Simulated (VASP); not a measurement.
The system is TiSO, a slab with vacuum.

```xyz
3
Lattice="3.0848 0.0000 0.0000 -1.5424 2.6715 0.0000 0.0000 0.0000 29.9635" Properties=species:S:1:pos:R:3 pbc="T T T"
Ti    0.0000    1.7810    9.2579
O     1.5424    0.8905   10.1608
S     1.5424    0.8905    7.5812
```

Base run:

| Quantity | Value |
| --- | --- |
| Program | VASP 6.6.1 |
| Functional | r2SCAN |
| Potentials or basis | VASP PAW PBE potentials, release 64 (Ti_sv, O, S) |
| Cutoff | 580 eV |
| k mesh | 12 × 12 × 1 |
| Occupations | gaussian, width 0.01 eV |
| Spin | no spin polarisation |

Its results: band gap on the k mesh 0.87 eV (least direct gap 1.77 eV); largest force 0.095 eV/Å.

**Question.** The run is repeated on the same cell with these changes: functional from r2SCAN to PBE; cutoff from 580 eV to 520 eV; further incar settings from ALGO = Normal; EDIFF = 1e-06; NBANDS = 19 to ALGO = Normal; EDIFF = 1e-06; NBANDS = 19; NELMDL = -8. What comes out?

**Answer.** Band gap on the k mesh 0.66 eV (least direct gap 1.46 eV); largest force 0.252 eV/Å.

Caveats: the PAW data sets were made with another functional, which shifts forces and pressure a little (at least some runs); semilocal functionals underestimate gaps, and a narrow one can read as zero (at least some runs).

A k mesh can miss the band edges.

Wall times with 3 atoms in the input: PBE single point, 2.9 min; r2SCAN single point, 11 min. They ran on one MPI rank of AMD EPYC 7R13 (Zen 3). Launch command: `mpirun -np 1 vasp_std > vasp.out`. Each time covers all that its run computed. The hosts were shared with other jobs, which can slow a run.
